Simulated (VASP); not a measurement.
Input of a VASP 6.6.1 run:

The input INCAR:

```
SYSTEM = CaBr
PREC = Accurate ; ENCUT = 600
EDIFF = 1E-6 ; ISMEAR = -1
SIGMA = 0.05 ; LREAL = .False.
LASPH = .True. ; NELM = 100
ALGO = Fast ; ISIF = 3
LWAVE = .False. ; LCHARG = .False.
GGA = PE ; IBRION = 2
NSW = 60 ; EDIFFG = -0.01
PSTRESS = 300.0
```

KPOINTS

```
regular mesh
0
Gamma
  8 8 3
  0 0 0
```

The input POSCAR:

```
CaBr
1.0
    4.0841480343      0.0000000000      0.0000000000
   -2.0420740171      3.5369759505      0.0000000000
    0.0000000000      0.0000000000      9.6721260000
Br Ca
2 2
Direct
    0.6666666667      0.3333333333      0.5344880000
    0.3333333333      0.6666666667      0.0344880000
    0.6666666667      0.3333333333      0.8405120000
    0.3333333333      0.6666666667      0.3405120000
```

Potentials or basis: VASP PAW PBE potentials, release 64 (Br, Ca_sv).

Run with:

```sh
$ cat potpaw_PBE.64/Br/POTCAR potpaw_PBE.64/Ca_sv/POTCAR > POTCAR
$ mpirun -np 1 vasp_std > vasp.out
```

(1) Predict the space group after relaxing (to 0.1 Å).

(2) Estimate the relaxed volume.

Answers

(1) P6_3mc (No. 186).

(2) 20.44 Å³/atom.

Caveat: the cell is relaxed towards a set pressure, so the run minimises the enthalpy, not the energy; the volume moved by over 15 % at a fixed basis, so the end points are rough.

The PBE cell relaxation behind this (4 atoms in its input) took 14 min on one MPI rank of virtual AMD Turin. The host was shared with other jobs.
